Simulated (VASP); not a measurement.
# Ti4Ru (Im-3m) in VASP: notebook

Ti4Ru is run at these levels: PBE; tasks: single point, relaxation of cell and atoms.

Program: VASP 6.6.1. These are calculated values, not measurements. Logs are shortened: lines on timing, memory, paths and dates and some standing lists are left out, and cuts for length are marked.

### 1 The cell of the first run

It takes space group Im-3m (No. 229, cubic). The conventional cell has a = 5.821 Å, b = 5.821 Å, c = 5.821 Å, α = 90.00°, β = 90.00°, γ = 90.00°. Ti (site symmetry -3m) has 2 Ru at 2.52 Å and 6 Ti at 2.91 Å within 3.3 Å. Ru (site symmetry m-3m) has 8 Ti at 2.52 Å within 3.3 Å.

The cell was generated, and may not be a known phase.

### 2 Single point, PBE

INCAR reads:

```
ALGO = Normal
EDIFF = 1E-6
ENCUT = 500
GGA = PE
GGA_COMPAT = False
ISIF = 2
ISMEAR = 0
LASPH = True
LCHARG = False
LREAL = False
LWAVE = False
NBANDS = 39
NELM = 120
PREC = Accurate
SIGMA = 0.2
```

KPOINTS reads:

```
k-points
0
Gamma
  5 5 5
```

POSCAR reads:

```
Ti4Ru
1.0
   -2.9103098111      2.9103098111      2.9103098111
    2.9103098111     -2.9103098111      2.9103098111
    2.9103098111      2.9103098111     -2.9103098111
Ti Ru
4 1
Direct
    0.0000000000      0.0000000000      0.5000000000
    0.0000000000      0.5000000000      0.0000000000
    0.5000000000      0.0000000000      0.0000000000
    0.5000000000      0.5000000000      0.5000000000
    0.0000000000      0.0000000000      0.0000000000
```

Potentials or basis: VASP PAW PBE potentials, release 64 (Ti_sv, Ru_pv).

Launch:

```bash
$ cat potpaw_PBE.64/Ti_sv/POTCAR potpaw_PBE.64/Ru_pv/POTCAR > POTCAR
$ mpirun -np 1 vasp_std > vasp.out
```

OUTCAR:

```text
EDIFF = 1E-6
   ENCUT = 500
   GGA = PE
   ISIF = 2
   ISMEAR = 0
   LASPH = True
   LREAL = False
   NELM = 120
   PREC = Accurate

 ion  position               nearest neighbor table
   1  0.000  0.000  0.500-   5 2.52   5 2.52   4 2.91   2 2.91   3 2.91   2 2.91   3 2.91   4 2.91

   2  0.000  0.500  0.000-   5 2.52   5 2.52   4 2.91   1 2.91   3 2.91   1 2.91   4 2.91   3 2.91

   3  0.500  0.000  0.000-   5 2.52   5 2.52   4 2.91   1 2.91   4 2.91   2 2.91   1 2.91   2 2.91

   4  0.500  0.500  0.500-   5 2.52   5 2.52   3 2.91   1 2.91   3 2.91   2 2.91   1 2.91   2 2.91

   5  0.000  0.000  0.000-   1 2.52   2 2.52   3 2.52   4 2.52   1 2.52   2 2.52   3 2.52   4 2.52

  LATTYP: Found a body centered cubic cell.
 ALAT       =     5.8206196222

  Lattice vectors:

 A1 = (  -2.9103098111,   2.9103098111,   2.9103098111)
 A2 = (   2.9103098111,  -2.9103098111,   2.9103098111)
 A3 = (   2.9103098111,   2.9103098111,  -2.9103098111)

Analysis of symmetry for initial positions (statically):
=====================================================================
 Subroutine PRICEL returns:
 Original cell was already a primitive cell.

 Routine SETGRP: Setting up the symmetry group for a
 body centered cubic supercell.

 Subroutine GETGRP returns: Found 48 space group operations
 (whereof 48 operations were pure point group operations)
 out of a pool of 48 trial point group operations.

The static configuration has the point symmetry O_h .

Analysis of symmetry for dynamics (positions and initial velocities):
=====================================================================
 Subroutine PRICEL returns:
 Original cell was already a primitive cell.

 Routine SETGRP: Setting up the symmetry group for a
 body centered cubic supercell.

 Subroutine GETGRP returns: Found 48 space group operations
 (whereof 48 operations were pure point group operations)
 out of a pool of 48 trial point group operations.

The dynamic configuration has the point symmetry O_h .

 Subroutine INISYM returns: Found 48 space group operations
 (whereof 48 operations are pure point group operations),
 and found     1 'primitive' translations

----------------------------------------------------------------------------------------

                                     Primitive cell

  volume of cell :      98.6002

  direct lattice vectors                    reciprocal lattice vectors
    -2.910309811  2.910309811  2.910309811     0.000000000  0.171803015  0.171803015
     2.910309811 -2.910309811  2.910309811     0.171803015  0.000000000  0.171803015
     2.910309811  2.910309811 -2.910309811     0.171803015  0.171803015  0.000000000

  length of vectors
     5.040804459  5.040804459  5.040804459     0.242966154  0.242966154  0.242966154

  position of ions in fractional coordinates (direct lattice)
     0.000000000  0.000000000  0.500000000
     0.000000000  0.500000000  0.000000000
     0.500000000  0.000000000  0.000000000
     0.500000000  0.500000000  0.500000000
     0.000000000  0.000000000  0.000000000

  ion indices of the primitive-cell ions
   primitive index   ion index
                 1           1
                 2           2
                 3           3
                 4           4
                 5           5

----------------------------------------------------------------------------------------

 KPOINTS: k-points

Automatic generation of k-mesh.
 Grid dimensions read from file:
 generate k-points for:    5    5    5

 Generating k-lattice:

  Cartesian coordinates                     Fractional coordinates (reciprocal lattice)
     0.000000000  0.034360603  0.034360603     0.200000000  0.000000000  0.000000000
     0.034360603  0.000000000  0.034360603     0.000000000  0.200000000  0.000000000
     0.034360603  0.034360603  0.000000000     0.000000000  0.000000000  0.200000000

  Length of vectors
     0.048593231  0.048593231  0.048593231

  Shift w.r.t. Gamma in fractional coordinates (k-lattice)
     0.000000000  0.000000000  0.000000000

 Subroutine IBZKPT returns following result:
 ===========================================

 Found     10 irreducible k-points:

 Following reciprocal coordinates:
            Coordinates               Weight
  0.000000  0.000000  0.000000      1.000000
  0.200000  0.000000  0.000000     12.000000
  0.400000  0.000000  0.000000     12.000000
  0.200000  0.200000  0.000000     24.000000
  0.400000  0.200000  0.000000     24.000000
  0.200000  0.200000  0.200000      8.000000
 -0.200000  0.200000  0.200000      6.000000
 -0.400000  0.400000  0.200000     24.000000
 -0.400000 -0.400000  0.200000      8.000000
 -0.400000  0.400000  0.400000      6.000000
   k-points           NKPTS =     10   k-points in BZ     NKDIM =     10   number of bands    NBANDS=     39
   number of dos      NEDOS =    301   number of ions     NIONS =      5
   total plane-waves  NPLWV =  64000
   dimension x,y,z NGX =    40 NGY =   40 NGZ =   40
   dimension x,y,z NGXF=    80 NGYF=   80 NGZF=   80
   ions per type =               4   1
   NGX,Y,Z   is equivalent  to a cutoff of  13.19, 13.19, 13.19 a.u.
   NGXF,Y,Z  is equivalent  to a cutoff of  26.38, 26.38, 26.38 a.u.
 SYSTEM =  unknown system
   PREC   = accura    normal or accurate (medium, high low for compatibility)
   ISTART =      0    job   : 0-new  1-cont  2-samecut
   ICHARG =      2    charge: 1-file 2-atom 10-const
   ISPIN  =      1    spin polarized calculation?
   LNONCOLLINEAR =      F non collinear calculations
   LSORBIT =      F    spin-orbit coupling
   LASPH  =      T    aspherical Exc in radial PAW
   ENCUT  =  500.0 eV  36.75 Ry    6.06 a.u.   9.19  9.19  9.19*2*pi/ulx,y,z
   NELM   =    120;   NELMIN=  2; NELMDL= -5     # of ELM steps
   EDIFF  = 0.1E-05   stopping-criterion for ELM
   LREAL  =      F    real-space projection
   EDIFFG = 0.1E-04   stopping-criterion for IOM
   NSW    =      0    number of steps for IOM
   IBRION =     -1    ionic relax: 0-MD 1-quasi-New 2-CG
   NFREE  =      0    steps in history (QN), initial steepest desc. (CG)
   ISIF   =      2    stress and relaxation
   ISYM   =      2    0-nonsym 1-usesym 2-fastsym
   POTIM  = 0.5000    time-step for ionic-motion
   TEBEG  =    0.0;   TEEND  =   0.0 temperature during run
   PSTRESS=    0.0 pullay stress
   NELECT =      62.0000    total number of electrons
   NUPDOWN=      -1.0000    fix difference up-down
   EMIN   =  10.00;   EMAX   =-10.00  energy-range for DOS
   EFERMI =   0.00;   METHOD = LEGACY
   ISMEAR =     0;   SIGMA  =   0.20  broadening in eV -4-tet -1-fermi 0-gaus
   EFERMI_NEDOS =   21; number of points for ismear=-14 and -15
   IALGO  =     38    algorithm
   IMIX   =      4    mixing-type and parameters
     AMIX     =   0.40;   BMIX     =  1.00
     AMIX_MAG =   1.60;   BMIX_MAG =  1.00
  volume/ion in A,a.u.               =      19.72       133.08
  Fermi-wavevector in a.u.,A,eV,Ry     =   1.402532  2.650402 26.763974  1.967097
  Thomas-Fermi vector in A             =   2.525285
   LORBIT       =      0    0 simple, 1 ext, 2 COOP (PROOUT), +10 PAW based schemes
   GGA     = PE    functional components
   LHFCALC =     F    Hartree Fock is set to
   AEXX    =    0.0000 exact exchange contribution
   IVDW    =     0    specifies the selected vdW correction
   LEPSILON=     F    determine dielectric tensor
   LRPA    =     F    only Hartree local field effects (RPA)
 non-spin polarized calculation
 Gauss-broadening in eV      SIGMA  =   0.20
  energy-cutoff  :      500.00
  volume of cell :       98.60
 maximum number of plane-waves:      2514
 NGX is ok and might be reduce to    40

 number of electron      62.0000024 magnetization

 Free energy of the ion-electron system (eV)
  ---------------------------------------------------
  ext. energy  EPLUGINS =         0.00000000
  ---------------------------------------------------
  free energy    TOTEN  =       -38.36489271 eV

  energy without entropy =      -38.15964820  energy(sigma->0) =      -38.26227045

 E-fermi :   7.1280     XC(G=0): -10.9006

 val. band max:        7.1265645769   @ k =   0.4000   0.0000   0.0000
 cond. band min:       7.1420428080   @ k =   0.4000   0.2000   0.0000
 fundamental gap:      0.0154782311
 Fermi energy:         7.1279683256

 k-point     1 :       0.0000    0.0000    0.0000
  band No.  band energies     occupation
      1     -49.8371      2.00000
      2     -49.7575      2.00000
      3     -49.7575      2.00000
      4     -49.7575      2.00000
      5     -35.4807      2.00000
      6     -35.4807      2.00000
[... 31 lines left out ...]
     38       9.6421      0.00000
     39       9.6426      0.00000

 k-point     2 :       0.2000    0.0000    0.0000
  band No.  band energies     occupation
      1     -49.8300      2.00000
      2     -49.7656      2.00000
      3     -49.7580      2.00000
      4     -49.7577      2.00000
      5     -35.4805      2.00000
      6     -35.4750      2.00000
[... 31 lines left out ...]
     38       9.3303      0.00000
     39       9.3505      0.00000

 k-point     3 :       0.4000    0.0000    0.0000
  band No.  band energies     occupation
      1     -49.8108      2.00000
      2     -49.7861      2.00000
      3     -49.7587      2.00000
      4     -49.7579      2.00000
      5     -35.4803      2.00000
      6     -35.4659      2.00000
[... 31 lines left out ...]
     38       8.7962      0.00000
     39       9.0304      0.00000

 k-point     4 :       0.2000    0.2000    0.0000
  band No.  band energies     occupation
      1     -49.8168      2.00000
      2     -49.7722      2.00000
      3     -49.7721      2.00000
      4     -49.7520      2.00000
      5     -35.4770      2.00000
      6     -35.4694      2.00000
[... 31 lines left out ...]
     38       9.0589      0.00000
     39       9.1921      0.00000
[... 166 lines left out ...]
     38       8.8218      0.00000
     39       8.9131      0.00000

 k-point     9 :      -0.4000   -0.4000    0.2000
  band No.  band energies     occupation
      1     -49.7957      2.00000
      2     -49.7957      2.00000
      3     -49.7944      2.00000
      4     -49.7298      2.00000
      5     -35.4648      2.00000
      6     -35.4515      2.00000
[... 31 lines left out ...]
     38       8.7291      0.00000
     39       8.7294      0.00000

 k-point    10 :      -0.4000    0.4000    0.4000
  band No.  band energies     occupation
      1     -49.8032      2.00000
      2     -49.7955      2.00000
      3     -49.7955      2.00000
      4     -49.7223      2.00000
      5     -35.4515      2.00000
      6     -35.4514      2.00000
[... 31 lines left out ...]
     38       8.5408      0.00000
     39       8.6416      0.00000

------------------------ aborting loop because EDIFF is reached ----------------------------------------

  FORCE on cell =-STRESS in cart. coord.  units (eV):
  Direction    XX          YY          ZZ          XY          YZ          ZX
  --------------------------------------------------------------------------------------
  -------------------------------------------------------------------------------------
  Total        0.2370269      0.2370269      0.2370269     -0.0000000     -0.0000000      0.0000000
  in kB        3.8515058      3.8515058      3.8515058     -0.0000000     -0.0000000      0.0000000
  external PRESSURE =       3.8515058 kB  Pullay stress =       0.0000000 kB

 VOLUME and BASIS-vectors are now :
 -----------------------------------------------------------------------------
  energy-cutoff  :      500.00
  volume of cell :       98.60
      direct lattice vectors                 reciprocal lattice vectors
    -2.910309811  2.910309811  2.910309811     0.000000000  0.171803015  0.171803015
     2.910309811 -2.910309811  2.910309811     0.171803015  0.000000000  0.171803015
     2.910309811  2.910309811 -2.910309811     0.171803015  0.171803015  0.000000000

 POSITION                                       TOTAL-FORCE (eV/Angst)
 -----------------------------------------------------------------------------------
      1.45515      1.45515     -1.45515        -0.000000      0.000000      0.000000
      1.45515     -1.45515      1.45515         0.000000     -0.000000     -0.000000
     -1.45515      1.45515      1.45515        -0.000000     -0.000000      0.000000
      1.45515      1.45515      1.45515         0.000000      0.000000     -0.000000
      0.00000      0.00000      0.00000        -0.000000     -0.000000      0.000000
 -----------------------------------------------------------------------------------
    total drift:                                0.000000     -0.000000      0.000000

  FREE ENERGIE OF THE ION-ELECTRON SYSTEM (eV)
  ---------------------------------------------------
  free  energy   TOTEN  =       -38.3648927067 eV

  energy  without entropy=      -38.1596481991  energy(sigma->0) =      -38.26227045
```

It took 48 s on 1 thread of Intel Xeon (Emerald Rapids), shared host; peak memory 0.24 GiB.

What came out:

* Free energy: -38.3649 eV
* Pressure: 0.4 GPa
* Band gap on the k mesh: zero (bands 31 and 32 overlap by 1.17 eV)

Levels at points of the mesh, in eV from the Fermi level:
```
           k point  band 28  band 29  band 30  band 31  band 32  band 33  band 34  band 35
(0.00, 0.00, 0.00)    -1.32     0.33     0.33     0.33     1.73     1.73     1.73     1.77
```

### 3 Relaxation of cell and atoms, PBE

This run uses another cell than the first one, of 13.77 Å³/atom.

INCAR reads:

```
PREC = Accurate
ENCUT = 500
EDIFF = 1E-7
ISMEAR = 0
SIGMA = 0.2
LREAL = F
LASPH = T
NELM = 120
ALGO = Normal
ISIF = 3
LWAVE = F
LCHARG = F
GGA = PE
IBRION = 2
NSW = 36
EDIFFG = -0.08
GGA_COMPAT = F
NELMIN = 4
```

KPOINTS reads:

```
Automatic mesh
0
Gamma
  5 5 5
```

POSCAR: that of step 2 with these lines changed.

```diff
@@ -2,5 +2,5 @@
 1.0
-   -2.9103098111      2.9103098111      2.9103098111
-    2.9103098111     -2.9103098111      2.9103098111
-    2.9103098111      2.9103098111     -2.9103098111
+   -2.5822534100      2.5822534100      2.5822534100
+    2.5822534100     -2.5822534100      2.5822534100
+    2.5822534100      2.5822534100     -2.5822534100
 Ti Ru
```

Potentials or basis: VASP PAW PBE potentials, release 64 (Ti_sv, Ru_pv).

Launch:

```bash
$ cat potpaw_PBE.64/Ti_sv/POTCAR potpaw_PBE.64/Ru_pv/POTCAR > POTCAR
$ mpirun -np 1 vasp_std > vasp.out
```

Wall time 3 min (1 thread of Intel Xeon 8481C, shared host); peak memory 0.22 GiB.

It converged, with:

- Free energy: -38.2780 eV
- Relaxed volume: 19.66 Å³/atom
- Relaxed cell: a = 5.036 Å, b = 5.036 Å, c = 5.036 Å, α = 109.47°, β = 109.47°, γ = 109.47°
- Space group after relaxing (to 0.1 Å): Im-3m (No. 229)
- Energy gained by relaxing: 1006.1 meV/atom
- Ionic steps: 5
- Pressure after relaxing: 0.0 GPa
- Band gap on the k mesh: zero (bands 31 and 32 overlap by 1.18 eV)

Step by step:
```
step  energy change (eV)  largest force (eV/Å)  pressure (GPa)  volume (Å³)
   1              0.0000                0.0000           72.46        68.87
   2             -0.5217                0.0000          -18.68       151.51
   3             -5.0104                0.0000           -2.52       100.81
   4             -5.0285                0.0000           -0.80        99.08
   5             -5.0303                0.0000            0.01        98.31
```

Final structure:
```cif
data_structure
_symmetry_space_group_name_H-M 'P 1'
_symmetry_Int_Tables_number 1
_cell_length_a 5.0359
_cell_length_b 5.0359
_cell_length_c 5.0359
_cell_angle_alpha 109.471
_cell_angle_beta 109.471
_cell_angle_gamma 109.471
_cell_volume 98.31
loop_
_atom_site_label
_atom_site_type_symbol
_atom_site_fract_x
_atom_site_fract_y
_atom_site_fract_z
_atom_site_occupancy
Ti1 Ti 0.00000 0.00000 0.50000 1
Ti2 Ti 0.00000 0.50000 0.00000 1
Ti3 Ti 0.50000 0.00000 0.00000 1
Ti4 Ti 0.50000 0.50000 0.50000 1
Ru1 Ru 0.00000 0.00000 0.00000 1
```

Levels at points of the mesh, in eV from the Fermi level:
| k point | band 27 | band 28 | band 29 | band 30 | band 31 | band 32 | band 33 | band 34 | band 35 | band 36 |
| --- | --- | --- | --- | --- | --- | --- | --- | --- | --- | --- |
| (0.00, 0.00, 0.00) | -1.33 | -1.33 | 0.33 | 0.33 | 0.33 | 1.74 | 1.74 | 1.74 | 1.78 | 1.78 |

Caveat: the volume moved by over 15 % at a fixed basis, so the end points are rough.
